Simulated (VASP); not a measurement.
# SiO2 (CdI2 type) (P-3m1) in VASP: notebook

SiO2 (CdI2 type) is run at these levels: PBE; tasks: electric field gradients, single point.

Everything below comes from runs of VASP 6.6.1. Logs are shortened: lines on timing, memory, paths and dates and some standing lists are left out, and cuts for length are marked.

### 1 The cell of the first run

The structure is trigonal, space group P-3m1 (No. 164). Conventional cell: a = 2.698 Å, b = 2.698 Å, c = 5.531 Å, α = 90.00°, β = 90.00°, γ = 120.00°. Within 2.4 Å of Si (site symmetry -3m) lie 6 O at 1.81 Å. O (site symmetry 3m) has 3 Si at 1.81 Å and 3 O at 2.40 Å within 2.5 Å.

### 2 Electric field gradients, PBE

The input, INCAR:

```
ALGO     = Normal         # electronic algorithm
EDIFF    = 1E-8           # SCF threshold, eV
ENCUT    = 520            # plane-wave cutoff, eV
GGA      = PE             # functional
ISIF     = 2              # what is computed and relaxed
ISMEAR   = -1             # smearing method
LASPH    = True           # aspherical terms in the spheres
LCHARG   = False          # write CHGCAR
LEFG     = True         
LREAL    = False          # projectors in reciprocal space
LWAVE    = False          # write WAVECAR
NBANDS   = 15             # bands
NELM     = 60             # most SCF steps
PREC     = Accurate       # precision mode
SIGMA    = 0.03           # smearing width, eV
```

The input, KPOINTS:

```
k-points
0
Gamma
  16 16 9
```

The input, POSCAR:

```
SiO2
1.0
    2.6984283285      0.0000000000      0.0000000000
   -1.3492141643      2.3369074828      0.0000000000
    0.0000000000      0.0000000000      5.5305704978
Si O
1 2
Direct
    0.0000000000      0.0000000000      0.0000000000
    0.3333333333      0.6666666667      0.1655642964
    0.6666666667      0.3333333333      0.8344357036
```

Potentials or basis: VASP PAW PBE potentials, release 64 (Si, O).

Command:

```sh
$ cat potpaw_PBE.64/Si/POTCAR potpaw_PBE.64/O/POTCAR > POTCAR
$ mpirun -np 1 vasp_std > vasp.out
```

OUTCAR:

```text
EDIFF = 1E-8
   ENCUT = 520
   GGA = PE
   ISIF = 2
   ISMEAR = -1
   LASPH = True
   LREAL = False
   NELM = 60
   PREC = Accurate

 ion  position               nearest neighbor table
   1  0.000  0.000  0.000-   2 1.81   3 1.81   3 1.81   2 1.81   3 1.81   2 1.81
   2  0.333  0.667  0.166-   1 1.81   1 1.81   1 1.81
   3  0.667  0.333  0.834-   1 1.81   1 1.81   1 1.81

  LATTYP: Found a hexagonal cell.
 ALAT       =     2.6984283285
 C/A-ratio  =     2.0495524893

  Lattice vectors:

 A1 = (   2.6984283285,   0.0000000000,   0.0000000000)
 A2 = (  -1.3492141643,   2.3369074828,   0.0000000000)
 A3 = (   0.0000000000,   0.0000000000,   5.5305704978)

Analysis of symmetry for initial positions (statically):
=====================================================================
 Subroutine PRICEL returns:
 Original cell was already a primitive cell.

 Routine SETGRP: Setting up the symmetry group for a
 hexagonal supercell.

 Subroutine GETGRP returns: Found 12 space group operations
 (whereof 12 operations were pure point group operations)
 out of a pool of 24 trial point group operations.

The static configuration has the point symmetry D_3d.

Analysis of symmetry for dynamics (positions and initial velocities):
=====================================================================
 Subroutine PRICEL returns:
 Original cell was already a primitive cell.

 Routine SETGRP: Setting up the symmetry group for a
 hexagonal supercell.

 Subroutine GETGRP returns: Found 12 space group operations
 (whereof 12 operations were pure point group operations)
 out of a pool of 24 trial point group operations.

The dynamic configuration has the point symmetry D_3d.

 Subroutine INISYM returns: Found 12 space group operations
 (whereof 12 operations are pure point group operations),
 and found     1 'primitive' translations

----------------------------------------------------------------------------------------

                                     Primitive cell

  volume of cell :      34.8757

  direct lattice vectors                    reciprocal lattice vectors
     2.698428328  0.000000000  0.000000000     0.370586089  0.213957978  0.000000000
    -1.349214164  2.336907483  0.000000000     0.000000000  0.427915956  0.000000000
     0.000000000  0.000000000  5.530570498     0.000000000  0.000000000  0.180813173

  length of vectors
     2.698428328  2.698428329  5.530570498     0.427915956  0.427915956  0.180813173

  position of ions in fractional coordinates (direct lattice)
     0.000000000  0.000000000  0.000000000
     0.333333333  0.666666667  0.165564296
     0.666666667  0.333333333  0.834435704

  ion indices of the primitive-cell ions
   primitive index   ion index
                 1           1
                 2           2
                 3           3

----------------------------------------------------------------------------------------

 KPOINTS: k-points

Automatic generation of k-mesh.
 Grid dimensions read from file:
 generate k-points for:   16   16    9

 Generating k-lattice:

  Cartesian coordinates                     Fractional coordinates (reciprocal lattice)
     0.023161631  0.013372374  0.000000000     0.062500000  0.000000000  0.000000000
     0.000000000  0.026744747  0.000000000     0.000000000  0.062500000  0.000000000
     0.000000000  0.000000000  0.020090353     0.000000000  0.000000000  0.111111111

  Length of vectors
     0.026744747  0.026744747  0.020090353

  Shift w.r.t. Gamma in fractional coordinates (k-lattice)
     0.000000000  0.000000000  0.000000000

 Subroutine IBZKPT returns following result:
 ===========================================

 Found    234 irreducible k-points:

 Following reciprocal coordinates:
            Coordinates               Weight
  0.000000  0.000000  0.000000      1.000000
  0.062500  0.000000  0.000000      6.000000
  0.125000  0.000000  0.000000      6.000000
  0.187500  0.000000  0.000000      6.000000
  0.250000  0.000000  0.000000      6.000000
  0.312500  0.000000  0.000000      6.000000
[... 16 lines left out ...]
  0.187500  0.187500  0.000000      6.000000
  0.250000  0.187500  0.000000     12.000000
 [... further k-points ...]
   k-points           NKPTS =    234   k-points in BZ     NKDIM =    234   number of bands    NBANDS=     15
   number of dos      NEDOS =    301   number of ions     NIONS =      3
   total plane-waves  NPLWV =  16800
   dimension x,y,z NGX =    20 NGY =   20 NGZ =   42
   dimension x,y,z NGXF=    40 NGYF=   40 NGZF=   84
   ions per type =               1   2
   NGX,Y,Z   is equivalent  to a cutoff of  12.32, 12.32, 12.62 a.u.
   NGXF,Y,Z  is equivalent  to a cutoff of  24.64, 24.64, 25.25 a.u.
 SYSTEM =  unknown system
   PREC   = accura    normal or accurate (medium, high low for compatibility)
   ISTART =      0    job   : 0-new  1-cont  2-samecut
   ICHARG =      2    charge: 1-file 2-atom 10-const
   ISPIN  =      1    spin polarized calculation?
   LNONCOLLINEAR =      F non collinear calculations
   LSORBIT =      F    spin-orbit coupling
   LASPH  =      T    aspherical Exc in radial PAW
   ENCUT  =  520.0 eV  38.22 Ry    6.18 a.u.   5.02  5.02 10.28*2*pi/ulx,y,z
   NELM   =     60;   NELMIN=  2; NELMDL= -5     # of ELM steps
   EDIFF  = 0.1E-07   stopping-criterion for ELM
   LREAL  =      F    real-space projection
   EDIFFG = 0.1E-06   stopping-criterion for IOM
   NSW    =      0    number of steps for IOM
   IBRION =     -1    ionic relax: 0-MD 1-quasi-New 2-CG
   NFREE  =      0    steps in history (QN), initial steepest desc. (CG)
   ISIF   =      2    stress and relaxation
   ISYM   =      2    0-nonsym 1-usesym 2-fastsym
   POTIM  = 0.5000    time-step for ionic-motion
   TEBEG  =    0.0;   TEEND  =   0.0 temperature during run
   PSTRESS=    0.0 pullay stress
   NELECT =      16.0000    total number of electrons
   NUPDOWN=      -1.0000    fix difference up-down
   EMIN   =  10.00;   EMAX   =-10.00  energy-range for DOS
   EFERMI =   0.00;   METHOD = LEGACY
   ISMEAR =    -1;   SIGMA  =   0.03  broadening in eV -4-tet -1-fermi 0-gaus
   EFERMI_NEDOS =   21; number of points for ismear=-14 and -15
   IALGO  =     38    algorithm
   IMIX   =      4    mixing-type and parameters
     AMIX     =   0.40;   BMIX     =  1.00
     AMIX_MAG =   1.60;   BMIX_MAG =  1.00
  volume/ion in A,a.u.               =      11.63        78.45
  Fermi-wavevector in a.u.,A,eV,Ry     =   1.262624  2.386013 21.690672  1.594219
  Thomas-Fermi vector in A             =   2.396023
   LORBIT       =      0    0 simple, 1 ext, 2 COOP (PROOUT), +10 PAW based schemes
   GGA     = PE    functional components
   LHFCALC =     F    Hartree Fock is set to
   AEXX    =    0.0000 exact exchange contribution
   IVDW    =     0    specifies the selected vdW correction
   LEPSILON=     F    determine dielectric tensor
   LRPA    =     F    only Hartree local field effects (RPA)
 non-spin polarized calculation
  energy-cutoff  :      520.00
  volume of cell :       34.88
 maximum number of plane-waves:       954
   NGX =  9   NGY =  9   NGZ = 21

 number of electron      15.9999995 magnetization

 Free energy of the ion-electron system (eV)
  ---------------------------------------------------
  ext. energy  EPLUGINS =         0.00000000
  ---------------------------------------------------
  free energy    TOTEN  =       -22.76686071 eV

  energy without entropy =      -22.76686071  energy(sigma->0) =      -22.76686071

 E-fermi :   2.2921     XC(G=0):  -9.3964

 val. band max:        1.6617128272   @ k =   0.1250   0.1250   0.0000
 cond. band min:       7.8888634497   @ k =   0.0000   0.0000   0.0000
 fundamental gap:      6.2271506225
 Fermi energy:         2.2920988141

 k-point     1 :       0.0000    0.0000    0.0000
  band No.  band energies     occupation
      1     -19.4558      2.00000
      2     -15.6950      2.00000
      3      -3.0041      2.00000
      4      -0.3876      2.00000
      5      -0.3876      2.00000
      6       0.6751      2.00000
      7       0.6751      2.00000
      8       1.1830      2.00000
      9       7.8889      0.00000
     10      10.0337      0.00000
     11      12.5653      0.00000
     12      14.9620      0.00000
     13      14.9620      0.00000
     14      18.3743      0.00000
     15      18.3743      0.00000

 k-point     2 :       0.0625    0.0000    0.0000
  band No.  band energies     occupation
      1     -19.3880      2.00000
      2     -15.6681      2.00000
      3      -2.9720      2.00000
      4      -0.7958      2.00000
      5      -0.4936      2.00000
      6       0.4486      2.00000
      7       0.6894      2.00000
      8       1.3306      2.00000
      9       8.1499      0.00000
     10      10.2538      0.00000
     11      12.5356      0.00000
     12      14.9170      0.00000
     13      15.0934      0.00000
     14      17.8294      0.00000
     15      18.5284      0.00000

 k-point     3 :       0.1250    0.0000    0.0000
  band No.  band energies     occupation
      1     -19.1875      2.00000
      2     -15.5930      2.00000
      3      -2.9023      2.00000
      4      -1.6934      2.00000
      5      -0.7578      2.00000
      6      -0.1164      2.00000
      7       0.6968      2.00000
      8       1.5377      2.00000
      9       8.7994      0.00000
     10      10.8115      0.00000
     11      12.4317      0.00000
     12      14.9021      0.00000
     13      15.4591      0.00000
     14      16.8708      0.00000
     15      18.9825      0.00000
[... 343 lines left out ...]
 k-point    23 :       0.1875    0.1875    0.0000
  band No.  band energies     occupation
      1     -17.8109      2.00000
      2     -15.3012      2.00000
      3      -4.4152      2.00000
      4      -4.0925      2.00000
      5      -2.3383      2.00000
      6      -0.4508      2.00000
      7      -0.2687      2.00000
      8       1.5931      2.00000
      9      11.1722      0.00000
     10      12.4550      0.00000
     11      13.3611      0.00000
     12      15.1849      0.00000
     13      15.3586      0.00000
     14      16.9868      0.00000
     15      18.0088      0.00000

 k-point    24 :       0.2500    0.1875    0.0000
  band No.  band energies     occupation
      1     -17.3155      2.00000
      2     -15.3162      2.00000
      3      -5.1868      2.00000
      4      -4.3072      2.00000
      5      -2.6443      2.00000
      6      -0.8936      2.00000
      7      -0.0495      2.00000
      8       1.4860      2.00000
      9      11.3196      0.00000
     10      13.0200      0.00000
     11      14.0644      0.00000
     12      15.2194      0.00000
     13      15.4851      0.00000
     14      17.0085      0.00000
     15      17.8604      0.00000

 [... further k-points ...]
[... 5 lines left out ...]
  --------------------------------------------------------------------------------------
  -------------------------------------------------------------------------------------
  Total        0.1455861      0.1455861     -0.0182507     -0.0000000     -0.0000000      0.0000000
  in kB        6.6881816      6.6881816     -0.8384316     -0.0000000     -0.0000000      0.0000000
  external PRESSURE =       4.1793105 kB  Pullay stress =       0.0000000 kB

 VOLUME and BASIS-vectors are now :
 -----------------------------------------------------------------------------
  energy-cutoff  :      520.00
  volume of cell :       34.88
      direct lattice vectors                 reciprocal lattice vectors
     2.698428328  0.000000000  0.000000000     0.370586089  0.213957978  0.000000000
    -1.349214164  2.336907483  0.000000000     0.000000000  0.427915956  0.000000000
     0.000000000  0.000000000  5.530570498     0.000000000  0.000000000  0.180813173

 POSITION                                       TOTAL-FORCE (eV/Angst)
 -----------------------------------------------------------------------------------
      0.00000      0.00000      0.00000         0.000000      0.000000      0.000000
     -0.00000      1.55794      0.91567         0.000000      0.000000      0.014280
      1.34921      0.77897      4.61491        -0.000000      0.000000     -0.014280
 -----------------------------------------------------------------------------------
    total drift:                                0.000000     -0.000000      0.000000

  FREE ENERGIE OF THE ION-ELECTRON SYSTEM (eV)
  ---------------------------------------------------
  free  energy   TOTEN  =       -22.7668607129 eV

  energy  without entropy=      -22.7668607129  energy(sigma->0) =      -22.76686071

 Electric field gradients (V/A^2)
---------------------------------------------------------------------
 ion       V_xx      V_yy      V_zz      V_xy      V_xz      V_yz
---------------------------------------------------------------------
   1      -9.189    -9.189    18.379     0.000    -0.000     0.000
   2      32.596    32.594   -65.189    -0.002     0.000    -0.000
   3      32.596    32.594   -65.189    -0.002     0.000    -0.000
---------------------------------------------------------------------

 Electric field gradients after diagonalization (V/A^2)
 (convention: |V_zz| > |V_xx| > |V_yy|)
----------------------------------------------------------------------
 ion       V_xx      V_yy      V_zz     asymmetry (V_yy - V_xx)/ V_zz
----------------------------------------------------------------------
   1      -9.189    -9.189    18.379       0.000
   2      32.597    32.593   -65.189       0.000
   3      32.597    32.593   -65.189       0.000
----------------------------------------------------------------------

           NMR quadrupolar parameters

 Cq : quadrupolar parameter    Cq=e*Q*V_zz/h
 eta: asymmetry parameters     (V_yy - V_xx)/ V_zz
 Q  : nuclear electric quadrupole moment in mb (millibarn)
----------------------------------------------------------------------
 ion       Cq(MHz)       eta       Q (mb)
----------------------------------------------------------------------
   1       0.044       0.000       1.000
   2      -0.158       0.000       1.000
   3      -0.158       0.000       1.000
----------------------------------------------------------------------
```

It took 47 s on 1 thread of Intel Xeon 6975P-C (Granite Rapids), shared host; peak memory 0.22 GiB.

What came out:

| Item | Value |
| --- | --- |
| Free energy | -22.7669 eV |
| Pressure | 0.4 GPa |
| Largest force | 0.014 eV/Å |
| Band gap on the k mesh | 6.23 eV (least direct gap 6.71 eV) |
| Largest electric field gradient by atom | Si +18.4; O -65.2 V/Å² |

Forces in eV/Å, atoms in the order of the input:
```
Si   0.000  0.000  0.000
O    0.000  0.000  0.014
O    0.000  0.000 -0.014
```

Levels at points of the mesh, in eV from the valence-band top:
```tsv
k point	band 6	band 7	band 8	band 9	band 10	band 11
(0.00, 0.00, 0.00)	-0.99	-0.99	-0.48	6.23	8.37	10.90
(0.50, 0.00, 0.00)	-1.76	-1.39	-0.90	7.91	10.34	12.51
```

Electric field gradients, principal values (V/Å²):
```csv
atom,least,middle,greatest (by size)
1 Si,-9.189,-9.189,18.379
2 O,32.593,32.597,-65.189
3 O,32.593,32.597,-65.189
```

Caveat: without QUAD_EFG the Cq values of the log hold for a quadrupole moment of 1 mb, not for the nuclei. A k mesh can miss the band edges.

### 3 Single point, PBE

POSCAR is that of step 2.

The input, INCAR.step1:

```
SYSTEM = SiO2
  PREC = Accurate
  ENCUT = 520
  EDIFF = 1E-6
  ISMEAR = -1
  SIGMA = 0.03
  LREAL = .False.
  LASPH = .True.
  NELM = 80
  ALGO = Normal
  ISIF = 2
  LWAVE = .False.
  LCHARG = .True.
  GGA = PE
  NBANDS = 15
```

The input, KPOINTS.step1:

```
regular mesh
0
Gamma
  16 16 9
  0 0 0
```

The input, INCAR.step2:

```
SYSTEM = SiO2
  PREC = Accurate
  ENCUT = 520
  EDIFF = 1E-6
  ISMEAR = -5
  SIGMA = 0.03
  LREAL = .False.
  LASPH = .True.
  NELM = 80
  ALGO = Normal
  ISIF = 2
  LWAVE = .False.
  LCHARG = .False.
  GGA = PE
  LORBIT = 10
  NEDOS = 2001
  ICHARG = 11
```

The input, KPOINTS.step2:

```
regular mesh
0
Gamma
  24 24 14
  0 0 0
```

Potentials or basis: VASP PAW PBE potentials, release 64 (Si, O).

Command:

```sh
$ cat potpaw_PBE.64/Si/POTCAR potpaw_PBE.64/O/POTCAR > POTCAR
$ cp INCAR.step1 INCAR
$ cp KPOINTS.step1 KPOINTS
$ mpirun -np 1 vasp_std > vasp.out
$ cp INCAR.step2 INCAR
$ cp KPOINTS.step2 KPOINTS
$ mpirun -np 1 vasp_std > vasp.out
```

Run time: 99 s. Hardware: 1 thread of Intel Xeon 6975P-C (Granite Rapids), shared host; peak memory 0.39 GiB.

The run converged. Its results:

* Valence electrons inside the program's atomic spheres: Si 1.47; O 5.16

Levels at points of the mesh, in eV from the valence-band top:
```tsv
k point	band 5	band 6	band 7	band 8	band 9	band 10	band 11	band 12
(0.00, 0.00, 0.00)	-2.05	-0.99	-0.99	-0.48	6.23	8.37	10.90	13.30
(0.50, 0.00, 0.00)	-3.82	-1.76	-1.39	-0.90	7.91	10.34	12.51	14.45
(0.00, 0.00, 0.50)	-2.05	-0.99	-0.99	-0.88	6.88	8.30	10.14	13.29
(0.50, 0.00, 0.50)	-3.81	-1.66	-1.39	-0.90	7.93	10.24	12.70	14.64
```
